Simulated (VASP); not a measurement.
# Be3H2 (P321) in VASP: notebook, part 2 of 3

VASP 6.6.1.

### Step 3. Single point, PBE

This run uses another cell than the first one, of 10.54 Å³/atom.

File INCAR:

```
SYSTEM = Be3H2
PREC     = Accurate       ! precision mode
ENCUT    = 600            ! plane-wave cutoff, eV
EDIFF    = 1E-6           ! SCF threshold, eV
ISMEAR   = 0              ! smearing method
SIGMA    = 0.1            ! smearing width, eV
LREAL    = .FALSE.        ! projectors in reciprocal space
LASPH    = .TRUE.         ! aspherical terms in the spheres
NELM     = 120            ! most SCF steps
ALGO     = Normal         ! electronic algorithm
ISIF     = 2              ! what is computed and relaxed
LWAVE    = .FALSE.        ! write WAVECAR
LCHARG   = .FALSE.        ! write CHGCAR
GGA      = PE             ! functional
NBANDS   = 12             ! bands
GGA_COMPAT= .FALSE.
```

File KPOINTS:

```
regular mesh
0
G
  6 6 4
  0 0 0
```

File POSCAR:

```
Be3H2
1.0
    3.6901366812      0.0000000000      0.0000000000
   -1.8450683406      3.1957521093      0.0000000000
    0.0000000000      0.0000000000      4.4677299845
Be H
3 2
Direct
    0.3339549478      0.3339549478      0.0000000000
    0.6660450522      0.0000000000      0.0000000000
    0.0000000000      0.6660450522      0.0000000000
    0.3333333333      0.6666666667      0.2056745043
    0.6666666667      0.3333333333      0.7943254957
```

Potentials or basis: VASP PAW PBE potentials, release 64 (Be, H).

Started as:

```bash
> cat potpaw_PBE.64/Be/POTCAR potpaw_PBE.64/H/POTCAR > POTCAR
> mpirun -np 1 vasp_std > vasp.out
```

OUTCAR:

```text
SYSTEM = Be3H2
   PREC = Accurate
   ENCUT = 600
   EDIFF = 1E-6
   ISMEAR = 0
   LREAL = .FALSE.
   LASPH = .TRUE.
   NELM = 120
   ISIF = 2
   GGA = PE

 ion  position               nearest neighbor table
   1  0.334  0.334  0.000-   4 1.53   5 1.53   2 2.13   2 2.13   3 2.13   3 2.13   3 2.13   2 2.13

   2  0.666  0.000  0.000-   5 1.53   4 1.53   3 2.13   1 2.13   1 2.13   3 2.13   1 2.13   3 2.13

   3  0.000  0.666  0.000-   4 1.53   5 1.53   2 2.13   2 2.13   1 2.13   1 2.13   1 2.13   2 2.13

   4  0.333  0.667  0.206-   3 1.53   2 1.53   1 1.53
   5  0.667  0.333  0.794-   2 1.53   3 1.53   1 1.53

  LATTYP: Found a hexagonal cell.
 ALAT       =     3.6901366812
 C/A-ratio  =     1.2107220871

  Lattice vectors:

 A1 = (   3.6901366812,   0.0000000000,   0.0000000000)
 A2 = (  -1.8450683406,   3.1957521093,   0.0000000000)
 A3 = (   0.0000000000,   0.0000000000,   4.4677299845)

Analysis of symmetry for initial positions (statically):
=====================================================================
 Subroutine PRICEL returns:
 Original cell was already a primitive cell.

 Routine SETGRP: Setting up the symmetry group for a
 hexagonal supercell.

 Subroutine GETGRP returns: Found  6 space group operations
 (whereof  6 operations were pure point group operations)
 out of a pool of 24 trial point group operations.

The static configuration has the point symmetry D_3 .

Analysis of symmetry for dynamics (positions and initial velocities):
=====================================================================
 Subroutine PRICEL returns:
 Original cell was already a primitive cell.

 Routine SETGRP: Setting up the symmetry group for a
 hexagonal supercell.

 Subroutine GETGRP returns: Found  6 space group operations
 (whereof  6 operations were pure point group operations)
 out of a pool of 24 trial point group operations.

The dynamic configuration has the point symmetry D_3 .

 Subroutine INISYM returns: Found  6 space group operations
 (whereof  6 operations are pure point group operations),
 and found     1 'primitive' translations

----------------------------------------------------------------------------------------

                                     Primitive cell

  volume of cell :      52.6869

  direct lattice vectors                    reciprocal lattice vectors
     3.690136681  0.000000000  0.000000000     0.270992672  0.156457692  0.000000000
    -1.845068341  3.195752109  0.000000000     0.000000000  0.312915384  0.000000000
     0.000000000  0.000000000  4.467729985     0.000000000  0.000000000  0.223827314

  length of vectors
     3.690136681  3.690136681  4.467729985     0.312915384  0.312915384  0.223827314

  position of ions in fractional coordinates (direct lattice)
     0.333954948  0.333954948  0.000000000
     0.666045052  0.000000000  0.000000000
     0.000000000  0.666045052  0.000000000
     0.333333333  0.666666667  0.205674504
     0.666666667  0.333333333  0.794325496

  ion indices of the primitive-cell ions
   primitive index   ion index
                 1           1
                 2           2
                 3           3
                 4           4
                 5           5
[... 54 lines left out ...]
   number of dos      NEDOS =    301   number of ions     NIONS =      5
   total plane-waves  NPLWV =  32400
   dimension x,y,z NGX =    30 NGY =   30 NGZ =   36
   dimension x,y,z NGXF=    60 NGYF=   60 NGZF=   72
   ions per type =               3   2
   NGX,Y,Z   is equivalent  to a cutoff of  13.52, 13.52, 13.40 a.u.
   NGXF,Y,Z  is equivalent  to a cutoff of  27.03, 27.03, 26.79 a.u.
 SYSTEM =  Be3H2
   PREC   = accura    normal or accurate (medium, high low for compatibility)
   ISTART =      0    job   : 0-new  1-cont  2-samecut
   ICHARG =      2    charge: 1-file 2-atom 10-const
   ISPIN  =      1    spin polarized calculation?
   LNONCOLLINEAR =      F non collinear calculations
   LSORBIT =      F    spin-orbit coupling
   LASPH  =      T    aspherical Exc in radial PAW
   ENCUT  =  600.0 eV  44.10 Ry    6.64 a.u.   7.37  7.37  8.92*2*pi/ulx,y,z
   NELM   =    120;   NELMIN=  2; NELMDL= -5     # of ELM steps
   EDIFF  = 0.1E-05   stopping-criterion for ELM
   LREAL  =      F    real-space projection
   EDIFFG = 0.1E-04   stopping-criterion for IOM
   NSW    =      0    number of steps for IOM
   IBRION =     -1    ionic relax: 0-MD 1-quasi-New 2-CG
   NFREE  =      0    steps in history (QN), initial steepest desc. (CG)
   ISIF   =      2    stress and relaxation
   ISYM   =      2    0-nonsym 1-usesym 2-fastsym
   POTIM  = 0.5000    time-step for ionic-motion
   TEBEG  =    0.0;   TEEND  =   0.0 temperature during run
   PSTRESS=    0.0 pullay stress
   NELECT =       8.0000    total number of electrons
   NUPDOWN=      -1.0000    fix difference up-down
   EMIN   =  10.00;   EMAX   =-10.00  energy-range for DOS
   EFERMI =   0.00;   METHOD = LEGACY
   ISMEAR =     0;   SIGMA  =   0.10  broadening in eV -4-tet -1-fermi 0-gaus
   EFERMI_NEDOS =   21; number of points for ismear=-14 and -15
   IALGO  =     38    algorithm
   IMIX   =      4    mixing-type and parameters
     AMIX     =   0.40;   BMIX     =  1.00
     AMIX_MAG =   1.60;   BMIX_MAG =  1.00
  volume/ion in A,a.u.               =      10.54        71.11
  Fermi-wavevector in a.u.,A,eV,Ry     =   0.873382  1.650452 10.378460  0.762795
  Thomas-Fermi vector in A             =   1.992764
   LORBIT       =      0    0 simple, 1 ext, 2 COOP (PROOUT), +10 PAW based schemes
   GGA     = PE    functional components
   LHFCALC =     F    Hartree Fock is set to
   AEXX    =    0.0000 exact exchange contribution
   IVDW    =     0    specifies the selected vdW correction
   LEPSILON=     F    determine dielectric tensor
   LRPA    =     F    only Hartree local field effects (RPA)
 non-spin polarized calculation
 Gauss-broadening in eV      SIGMA  =   0.10
  energy-cutoff  :      600.00
  volume of cell :       52.69
 maximum number of plane-waves:      1776
 NGX is ok and might be reduce to    30
   NGX = 15   NGY = 15   NGZ = 17

 number of electron       7.9999999 magnetization

 Free energy of the ion-electron system (eV)
  ---------------------------------------------------
  ext. energy  EPLUGINS =         0.00000000
  ---------------------------------------------------
  free energy    TOTEN  =       -15.76456262 eV

  energy without entropy =      -15.76049208  energy(sigma->0) =      -15.76252735

 E-fermi :   1.3333     XC(G=0):  -7.9430

 val. band max:        1.2458294445   @ k =   0.3333   0.3333   0.2500
 cond. band min:       1.3649786126   @ k =   0.3333   0.3333   0.2500
 fundamental gap:      0.1191491681
 Fermi energy:         1.3332983603

 k-point     1 :       0.0000    0.0000    0.0000
  band No.  band energies     occupation
      1      -8.5457      2.00000
      2      -4.7431      2.00000
      3       1.4538      0.08844
      4       1.7531      0.00000
      5       2.6367      0.00000
      6       2.6367      0.00000
      7       4.5111      0.00000
      8       9.2807      0.00000
      9       9.8834      0.00000
     10       9.8834      0.00000
     11      10.5359      0.00000
     12      10.5359      0.00000
[... 331 lines left out ...]
 k-point    24 :       0.3333    0.3333    0.5000
  band No.  band energies     occupation
      1      -6.2025      2.00000
      2      -6.2025      2.00000
      3      -2.5683      2.00000
      4       0.8480      2.00000
      5       0.8480      2.00000
      6       3.0541      0.00000
      7       8.7898      0.00000
      8       8.7898      0.00000
      9       9.4032      0.00000
     10      13.1696      0.00000
     11      13.1696      0.00000
     12      14.2281      0.00000

------------------------ aborting loop because EDIFF is reached ----------------------------------------

  FORCE on cell =-STRESS in cart. coord.  units (eV):
  Direction    XX          YY          ZZ          XY          YZ          ZX
  --------------------------------------------------------------------------------------
  -------------------------------------------------------------------------------------
  Total        0.0263532      0.0263532      0.0268544      0.0000000     -0.0000000      0.0000000
  in kB        0.8013842      0.8013842      0.8166263      0.0000000     -0.0000000      0.0000000
  external PRESSURE =       0.8064649 kB  Pullay stress =       0.0000000 kB

 VOLUME and BASIS-vectors are now :
 -----------------------------------------------------------------------------
  energy-cutoff  :      600.00
  volume of cell :       52.69
      direct lattice vectors                 reciprocal lattice vectors
     3.690136681  0.000000000  0.000000000     0.270992672  0.156457692  0.000000000
    -1.845068341  3.195752109  0.000000000     0.000000000  0.312915384  0.000000000
     0.000000000  0.000000000  4.467729985     0.000000000  0.000000000  0.223827314

 POSITION                                       TOTAL-FORCE (eV/Angst)
 -----------------------------------------------------------------------------------
      0.61617      1.06724      0.00000        -0.001989     -0.003446      0.000000
      2.45780      0.00000      0.00000         0.003979      0.000000      0.000000
     -1.22890      2.12851      0.00000        -0.001989      0.003446      0.000000
     -0.00000      2.13050      0.91890         0.000000      0.000000      0.009461
      1.84507      1.06525      3.54883         0.000000      0.000000     -0.009461
 -----------------------------------------------------------------------------------
    total drift:                                0.000000      0.000000      0.000000

  FREE ENERGIE OF THE ION-ELECTRON SYSTEM (eV)
  ---------------------------------------------------
  free  energy   TOTEN  =       -15.7645626220 eV

  energy  without entropy=      -15.7604920848  energy(sigma->0) =      -15.76252735
```

Run time: 15 s. Hardware: 1 thread of Intel Xeon Platinum 8259CL at 2.50GHz (Skylake/Cascade Lake), shared host; peak memory 0.17 GiB.

What came out:

```
Free energy            : -15.7646 eV
Pressure               : 0.1 GPa
Largest force          : 0.009 eV/Å
Band gap on the k mesh : zero (bands 4 and 5 overlap by 1.02 eV)
```

Forces on the atoms (eV/Å):
```
Be  -0.002 -0.003  0.000
Be   0.004  0.000  0.000
Be  -0.002  0.003  0.000
H    0.000  0.000  0.009
H    0.000  0.000 -0.009
```

(Continued in part 3 of 3.)

The gap in the log of VASP goes by the Fermi energy; the results here count the filled bands.